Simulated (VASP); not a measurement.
A run of VASP 6.6.1:

The input INCAR:

```
SYSTEM = Ta2CF2
  ALGO = Normal
  DIPOL = 0.5 0.5 0.500
  EDIFF = 1E-7
  EDIFFG = -0.04
  ENCUT = 520
  GGA = PE
  GGA_COMPAT = .FALSE.
  IBRION = 2
  IDIPOL = 3
  ISIF = 2
  ISMEAR = 0
  IVDW = 12
  LASPH = .TRUE.
  LCHARG = .FALSE.
  LDIPOL = .TRUE.
  LREAL = .FALSE.
  LWAVE = .FALSE.
  NELM = 120
  NELMDL = -8
  NELMIN = 4
  NSW = 60
  PREC = Accurate
  SIGMA = 0.05
```

Contents of KPOINTS:

```
k-points
0
G
  9 9 1
  0 0 0
```

File POSCAR:

```
Ta2CF2
1.0
    3.1811274982      0.0000000000      0.0000000000
   -1.5905637491      2.7549372261      0.0000000000
    0.0000000000      0.0000000000     23.0067894164
Ta C F
2 1 2
Direct
    0.3333333333      0.6666666667      0.5476039387
    0.6666666667      0.3333333333      0.4523960614
    0.0000000000      0.0000000000      0.4999999999
    0.6666666667      0.3333333333      0.6088111280
    0.3333333333      0.6666666667      0.3911888720
```

Potentials or basis: VASP PAW PBE potentials, release 64 (Ta_pv, C, F).

Command:

```sh
$ cat potpaw_PBE.64/Ta_pv/POTCAR potpaw_PBE.64/C/POTCAR potpaw_PBE.64/F/POTCAR > POTCAR
$ mpirun -np 1 vasp_std > vasp.out
```

Hardware: 1 thread of Intel Xeon 8259CL (shared host).

**Question.** Estimate the wall time of this run.

**Answer.** Run time: 6.5 min on 1 thread of Intel Xeon 8259CL, with other jobs on the host, peak memory 0.36 GiB. Counts: scf iterations 54, k points 12, ion steps 3.
